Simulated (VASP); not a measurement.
# AcSe (Fm-3m) in VASP: further runs, part 2 of 2

VASP 6.6.1. Earlier steps stand in the parts before.

**4. Single point, PBEsol (36.23 Å³/atom)**

This run uses another cell than the first one, of 36.23 Å³/atom.

File INCAR:

```
SYSTEM = AcSe
PREC = Accurate
ENCUT = 500
EDIFF = 1E-6
ISMEAR = 0
SIGMA = 0.05
LREAL = .False.
LASPH = .True.
NELM = 200
ALGO = Normal
ISIF = 2
LWAVE = .False.
LCHARG = .False.
GGA = PS
NBANDS = 16
GGA_COMPAT = .False.
LMAXMIX = 6
```

File KPOINTS:

```
Automatic mesh
0
Gamma
  6 6 6
  0 0 0
```

File POSCAR:

```
AcSe
1.0
    0.0000000000      3.3088180443      3.3088180443
    3.3088180443      0.0000000000      3.3088180443
    3.3088180443      3.3088180443      0.0000000000
Ac Se
1 1
Direct
    0.5000000000      0.5000000000      0.5000000000
    0.0000000000      0.0000000000      0.0000000000
```

Potentials or basis: VASP PAW PBE potentials, release 64 (Ac, Se).

On the command line:

```console
$ cat potpaw_PBE.64/Ac/POTCAR potpaw_PBE.64/Se/POTCAR > POTCAR
$ mpirun -np 1 vasp_std > vasp.out
```

OUTCAR:

```text
SYSTEM = AcSe
   PREC = Accurate
   ENCUT = 500
   EDIFF = 1E-6
   ISMEAR = 0
   LREAL = .False.
   LASPH = .True.
   NELM = 200
   ISIF = 2
   GGA = PS

 ion  position               nearest neighbor table
   1  0.500  0.500  0.500-
   2  0.000  0.000  0.000-

  LATTYP: Found a face centered cubic cell.
 ALAT       =     6.6176360886

  Lattice vectors:

 A1 = (   0.0000000000,   3.3088180443,   3.3088180443)
 A2 = (   3.3088180443,   0.0000000000,   3.3088180443)
 A3 = (   3.3088180443,   3.3088180443,   0.0000000000)

Analysis of symmetry for initial positions (statically):
=====================================================================
 Subroutine PRICEL returns:
 Original cell was already a primitive cell.

 Routine SETGRP: Setting up the symmetry group for a
 face centered cubic supercell.

 Subroutine GETGRP returns: Found 48 space group operations
 (whereof 48 operations were pure point group operations)
 out of a pool of 48 trial point group operations.

The static configuration has the point symmetry O_h .

Analysis of symmetry for dynamics (positions and initial velocities):
=====================================================================
 Subroutine PRICEL returns:
 Original cell was already a primitive cell.

 Routine SETGRP: Setting up the symmetry group for a
 face centered cubic supercell.

 Subroutine GETGRP returns: Found 48 space group operations
 (whereof 48 operations were pure point group operations)
 out of a pool of 48 trial point group operations.

The dynamic configuration has the point symmetry O_h .

 Subroutine INISYM returns: Found 48 space group operations
 (whereof 48 operations are pure point group operations),
 and found     1 'primitive' translations

----------------------------------------------------------------------------------------

                                     Primitive cell

  volume of cell :      72.4517

  direct lattice vectors                    reciprocal lattice vectors
     0.000000000  3.308818044  3.308818044    -0.151111362  0.151111362  0.151111362
     3.308818044  0.000000000  3.308818044     0.151111362 -0.151111362  0.151111362
     3.308818044  3.308818044  0.000000000     0.151111362  0.151111362 -0.151111362

  length of vectors
     4.679375354  4.679375354  4.679375354     0.261732556  0.261732556  0.261732556

  position of ions in fractional coordinates (direct lattice)
     0.500000000  0.500000000  0.500000000
     0.000000000  0.000000000  0.000000000

  ion indices of the primitive-cell ions
   primitive index   ion index
                 1           1
                 2           2

----------------------------------------------------------------------------------------

 KPOINTS: Automatic mesh

Automatic generation of k-mesh.
 Grid dimensions read from file:
 generate k-points for:    6    6    6

 Generating k-lattice:

  Cartesian coordinates                     Fractional coordinates (reciprocal lattice)
    -0.025185227  0.025185227  0.025185227     0.166666667  0.000000000  0.000000000
     0.025185227 -0.025185227  0.025185227     0.000000000  0.166666667  0.000000000
     0.025185227  0.025185227 -0.025185227     0.000000000  0.000000000  0.166666667

  Length of vectors
     0.043622093  0.043622093  0.043622093

  Shift w.r.t. Gamma in fractional coordinates (k-lattice)
     0.000000000  0.000000000  0.000000000

 Subroutine IBZKPT returns following result:
 ===========================================

 Found     16 irreducible k-points:

 Following reciprocal coordinates:
            Coordinates               Weight
  0.000000  0.000000  0.000000      1.000000
  0.166667  0.000000  0.000000      8.000000
  0.333333  0.000000  0.000000      8.000000
  0.500000  0.000000  0.000000      4.000000
  0.166667  0.166667  0.000000      6.000000
  0.333333  0.166667  0.000000     24.000000
[... 8 lines left out ...]
 -0.333333  0.333333  0.166667     24.000000
 -0.333333  0.500000  0.166667     12.000000
   k-points           NKPTS =     16   k-points in BZ     NKDIM =     16   number of bands    NBANDS=     16
   number of dos      NEDOS =    301   number of ions     NIONS =      2
   total plane-waves  NPLWV =  46656
   dimension x,y,z NGX =    36 NGY =   36 NGZ =   36
   dimension x,y,z NGXF=    72 NGYF=   72 NGZF=   72
   ions per type =               1   1
   NGX,Y,Z   is equivalent  to a cutoff of  12.79, 12.79, 12.79 a.u.
   NGXF,Y,Z  is equivalent  to a cutoff of  25.58, 25.58, 25.58 a.u.
 SYSTEM =  AcSe
   PREC   = accura    normal or accurate (medium, high low for compatibility)
   ISTART =      0    job   : 0-new  1-cont  2-samecut
   ICHARG =      2    charge: 1-file 2-atom 10-const
   ISPIN  =      1    spin polarized calculation?
   LNONCOLLINEAR =      F non collinear calculations
   LSORBIT =      F    spin-orbit coupling
   LASPH  =      T    aspherical Exc in radial PAW
   ENCUT  =  500.0 eV  36.75 Ry    6.06 a.u.   8.53  8.53  8.53*2*pi/ulx,y,z
   NELM   =    200;   NELMIN=  2; NELMDL= -5     # of ELM steps
   EDIFF  = 0.1E-05   stopping-criterion for ELM
   LREAL  =      F    real-space projection
   EDIFFG = 0.1E-04   stopping-criterion for IOM
   NSW    =      0    number of steps for IOM
   IBRION =     -1    ionic relax: 0-MD 1-quasi-New 2-CG
   NFREE  =      0    steps in history (QN), initial steepest desc. (CG)
   ISIF   =      2    stress and relaxation
   ISYM   =      2    0-nonsym 1-usesym 2-fastsym
   POTIM  = 0.5000    time-step for ionic-motion
   TEBEG  =    0.0;   TEEND  =   0.0 temperature during run
   PSTRESS=    0.0 pullay stress
   NELECT =      17.0000    total number of electrons
   NUPDOWN=      -1.0000    fix difference up-down
   EMIN   =  10.00;   EMAX   =-10.00  energy-range for DOS
   EFERMI =   0.00;   METHOD = LEGACY
   ISMEAR =     0;   SIGMA  =   0.05  broadening in eV -4-tet -1-fermi 0-gaus
   EFERMI_NEDOS =   21; number of points for ismear=-14 and -15
   IALGO  =     38    algorithm
   IMIX   =      4    mixing-type and parameters
     AMIX     =   0.40;   BMIX     =  1.00
     AMIX_MAG =   1.60;   BMIX_MAG =  1.00
  volume/ion in A,a.u.               =      36.23       244.46
  Fermi-wavevector in a.u.,A,eV,Ry     =   1.009737  1.908126 13.872075  1.019569
  Thomas-Fermi vector in A             =   2.142683
   LORBIT       =      0    0 simple, 1 ext, 2 COOP (PROOUT), +10 PAW based schemes
   GGA     = PS    functional components
   LHFCALC =     F    Hartree Fock is set to
   AEXX    =    0.0000 exact exchange contribution
   IVDW    =     0    specifies the selected vdW correction
   LEPSILON=     F    determine dielectric tensor
   LRPA    =     F    only Hartree local field effects (RPA)
 non-spin polarized calculation
 Gauss-broadening in eV      SIGMA  =   0.05
  energy-cutoff  :      500.00
  volume of cell :       72.45
 maximum number of plane-waves:      1868
 NGX is ok and might be reduce to    36
   NGX = 17   NGY = 17   NGZ = 17

 number of electron      16.9999999 magnetization

 Free energy of the ion-electron system (eV)
  ---------------------------------------------------
  ext. energy  EPLUGINS =         0.00000000
  ---------------------------------------------------
  free energy    TOTEN  =       -11.82464864 eV

  energy without entropy =      -11.82287066  energy(sigma->0) =      -11.82375965

 E-fermi :   5.7005     XC(G=0):  -9.2832

 val. band max:        5.6987373848   @ k =   0.1667   0.0000   0.0000
 cond. band min:       5.9301907997   @ k =   0.0000   0.0000   0.0000
 fundamental gap:      0.2314534149
 Fermi energy:         5.7004738883

 k-point     1 :       0.0000    0.0000    0.0000
  band No.  band energies     occupation
      1     -30.7444      2.00000
      2     -10.3066      2.00000
      3     -10.3066      2.00000
      4     -10.3066      2.00000
      5      -8.1744      2.00000
      6       2.6130      2.00000
[... 8 lines left out ...]
     15       8.2903      0.00000
     16      10.3364      0.00000
[... 267 lines left out ...]
 k-point    16 :      -0.3333    0.5000    0.1667
  band No.  band energies     occupation
      1     -30.7291      2.00000
      2     -10.5894      2.00000
      3     -10.5328      2.00000
      4     -10.4900      2.00000
      5      -7.7931      2.00000
      6       1.5959      2.00000
[... 8 lines left out ...]
     15       9.5624      0.00000
     16       9.5693      0.00000

------------------------ aborting loop because EDIFF is reached ----------------------------------------

  FORCE on cell =-STRESS in cart. coord.  units (eV):
  Direction    XX          YY          ZZ          XY          YZ          ZX
  --------------------------------------------------------------------------------------
  -------------------------------------------------------------------------------------
  Total       -3.7101150     -3.7101150     -3.7101150     -0.0000000     -0.0000000     -0.0000000
  in kB      -82.0444669    -82.0444669    -82.0444669     -0.0000000     -0.0000000     -0.0000000
  external PRESSURE =     -82.0444669 kB  Pullay stress =       0.0000000 kB

 VOLUME and BASIS-vectors are now :
 -----------------------------------------------------------------------------
  energy-cutoff  :      500.00
  volume of cell :       72.45
      direct lattice vectors                 reciprocal lattice vectors
     0.000000000  3.308818044  3.308818044    -0.151111362  0.151111362  0.151111362
     3.308818044  0.000000000  3.308818044     0.151111362 -0.151111362  0.151111362
     3.308818044  3.308818044  0.000000000     0.151111362  0.151111362 -0.151111362

 POSITION                                       TOTAL-FORCE (eV/Angst)
 -----------------------------------------------------------------------------------
      3.30882      3.30882      3.30882        -0.000000      0.000000     -0.000000
      0.00000      0.00000      0.00000         0.000000     -0.000000      0.000000
 -----------------------------------------------------------------------------------
    total drift:                                0.000000      0.000000      0.000000

  FREE ENERGIE OF THE ION-ELECTRON SYSTEM (eV)
  ---------------------------------------------------
  free  energy   TOTEN  =       -11.8246486447 eV

  energy  without entropy=      -11.8228706563  energy(sigma->0) =      -11.82375965
```

It took 12 s on 1 thread of Intel Xeon 6975P-C (Granite Rapids), shared host; peak memory 0.21 GiB.

What came out:

```
Free energy            : -11.8246 eV
Pressure               : -8.2 GPa
Band gap on the k mesh : zero (an odd number of electrons rules out a gap without spin polarisation)
```

Caveat: the cell stands under tension; the PAW data sets were made with another functional, which shifts forces and pressure a little; spin-orbit coupling is left out, which moves the levels of the heavy elements; an odd number of electrons without spin polarisation forces a metal; a magnetic or distorted state may lie lower.

**5. Summary**

| cell | gap on the mesh (eV) | pressure (GPa) |
| --- | --- | --- |
| a = 4.522 Å, angles 60.0°, 2 atoms | none | -4.6 |
| a = 4.600 Å, angles 60.0°, 2 atoms | none | -6.7 |
| a = 4.679 Å, angles 60.0°, 2 atoms | none | -8.2 |

Alike in all rows: task single point; level PBEsol; potentials or basis VASP PAW PBE potentials, release 64 (Ac, Se); no spin polarisation; k mesh 6 × 6 × 6; cutoff (eV) 500; smearing gaussian 0.05 eV.

Caveats: the cell stands under tension; the PAW data sets were made with another functional, which shifts forces and pressure a little; spin-orbit coupling is left out, which moves the levels of the heavy elements; an odd number of electrons without spin polarisation forces a metal; a magnetic or distorted state may lie lower.

Absolute energies hang on the potentials; compare differences alone.

The gap in the log of VASP goes by the Fermi energy; the results here count the filled bands.